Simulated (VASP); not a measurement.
Here is a VASP 6.6.1 calculation.

POSCAR

```
S
1.0
    4.6507131756     -0.0000003384      0.0000000000
   -2.3253562947      4.0276359250      0.0000000000
    0.0000000000      0.0000000000      4.3933948508
S
3
Direct
    0.1812898750      0.0000000000      0.3333333333
    0.0000000000      0.1812898750      0.6666666667
    0.8187101250      0.8187101250      1.0000000000
```

INCAR.step1

```
PREC = Accurate
ENCUT = 520
ISMEAR = -1
SIGMA = 0.1
LREAL = False
LASPH = True
NELM = 60
NBANDS = 16
GGA = PE
ALGO = Normal
EDIFF = 1E-4
LWAVE = True
LCHARG = False
```

Contents of INCAR.step2:

```
PREC = Accurate
ENCUT = 520
EDIFF = 1E-7
ISMEAR = -1
SIGMA = 0.1
LREAL = False
LASPH = True
NELM = 60
ALGO = Normal
ISIF = 2
LWAVE = False
LCHARG = True
METAGGA = R2SCAN
LMIXTAU = True
LELF = True
LVHAR = True
NBANDS = 16
ISTART = 1
```

Contents of KPOINTS:

```
Automatic mesh
0
Gamma
  7 7 6
```

Potentials or basis: VASP PAW PBE potentials, release 64 (S).

Command:

```console
$ cat potpaw_PBE.64/S/POTCAR > POTCAR
$ cp INCAR.step1 INCAR
$ mpirun -np 1 vasp_std > vasp.out
$ cp INCAR.step2 INCAR
$ mpirun -np 1 vasp_std > vasp.out
```

**Question.** What does it give for the largest force?

**Answer.** 0.122 eV/Å.

**Question.** Predict the band gap on the k mesh.

**Answer.** 2.52 eV (least direct gap 2.71 eV).

Stress tensor (GPa, compression positive):
```
-0.33  0.00  0.00
 0.00 -0.33  0.00
 0.00  0.00 -0.66
```

Caveat: the PAW data sets were made with another functional, which shifts forces and pressure a little. A k mesh can miss the band edges.

Cost: the r2SCAN single point behind this (3 atoms in its input) needed 64 s of wall time on one MPI rank of Intel Xeon 6975P-C (Granite Rapids). The host was shared, so the time is rough.
